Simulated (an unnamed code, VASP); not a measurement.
# Two plane-wave programs on BaTiO3

```
Ba Ti O
1.0
     4.01925    0.00000    0.00000
     0.00000    4.01925    0.00000
     0.00000    0.00000    4.01925
Ba Ti O
1 1 3
Direct
  0.50000 0.50000 0.50000
  0.00000 0.00000 0.00000
  0.50000 0.00000 0.00000
  0.00000 0.50000 0.00000
  0.00000 0.00000 0.50000
```

Alike in both runs: task single point; functional r2SCAN; k mesh 8 × 8 × 8; occupations gaussian, width 0.02 eV; no spin polarisation.

|  | VASP | unnamed code |
| --- | --- | --- |
| version | VASP 6.6.1 | unnamed code |
| potentials or method | VASP PAW PBE potentials, release 64 (Ba_sv, Ti_sv, O) | scalar-relativistic, plane waves, PAW |
| plane-wave cutoff (eV) | 660 | 500 |
| valence electrons in the cell | 40 | 40 |

```csv
,VASP,unnamed code,unnamed code less VASP
gap on the k mesh at the Fermi level (eV),2.11,2.13,+0.020
least direct gap on the mesh (eV),2.27,2.25,-0.021
pressure (GPa),-1.6,-3.3,-1.67
```

VASP's potentials were made for PBE, not for r2SCAN. The functional is the same, so the differences come from potentials, cutoffs and numerics.

Neither program's run includes spin-orbit coupling.

Time and hardware:

- unnamed code: 8.5 s of wall time on 2 threads of an Intel Xeon at 2.7 GHz, started by `dft run input.yaml --threads 2 --pin off --max-ram 5120MiB --backend cpu --events-out ev --progress --plain --runs-dir out`.

Each run was timed once on a shared host, so it is rough. A run may also have computed things that aren't shown. The unnamed code was a development build.
